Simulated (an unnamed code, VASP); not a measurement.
NbC: VASP beside the unnamed code

```
Nb C
1.0
     0.00000    2.23455    2.23455
     2.23455    0.00000    2.23455
     2.23455    2.23455    0.00000
Nb C
1 1
Direct
  0.00000 0.00000 0.00000
  0.50000 0.50000 0.50000
```

Alike in both runs: functional PBEsol; k mesh 8 × 8 × 8; occupations fermi-dirac, width 0.05 eV; no spin polarisation.

|  | VASP | unnamed code |
| --- | --- | --- |
| version | VASP 6.6.1 | unnamed code |
| potentials or method | VASP PAW PBE potentials, release 64 (Nb_sv, C), cutoff 600 eV | all-electron LAPW, scalar-relativistic |
| task | single point | band structure |

VASP gave:

* gap on the k mesh at the Fermi level (eV): none
* pressure (GPa): -4.5

What did the unnamed code give for the same quantities?

gap on the k mesh at the Fermi level (eV): none; pressure (GPa): -4.0.

VASP's potentials were made for PBE, not for PBEsol. A gap of «none» marks a metal or a gap that the smearing closes. The unnamed code ran all-electron here, and VASP with PAW potentials.

Noted on the unnamed code's run: the k mesh is thin for a metal, which can move the energy by tens of meV per atom.

How long it took:

|  | VASP | unnamed code |
| --- | --- | --- |
| wall time | not given | 9 s |
| run on | 1 core | 1 thread |
| processor | Intel Xeon 6975P-C (Granite Rapids) | Intel Xeon Platinum 8259CL (Skylake/Cascade Lake) |
| launch command | `mpirun -np 1 vasp_std > vasp.out` | `dft run input.yaml --threads 1 --pin off --max-ram 3072MiB --backend cpu --events-out ev --progress --plain --runs-dir out` |

Each run was timed once on a shared host, so it is rough. A run may also have computed things that aren't shown. The unnamed code was a development build. These times show the scale of the cost.
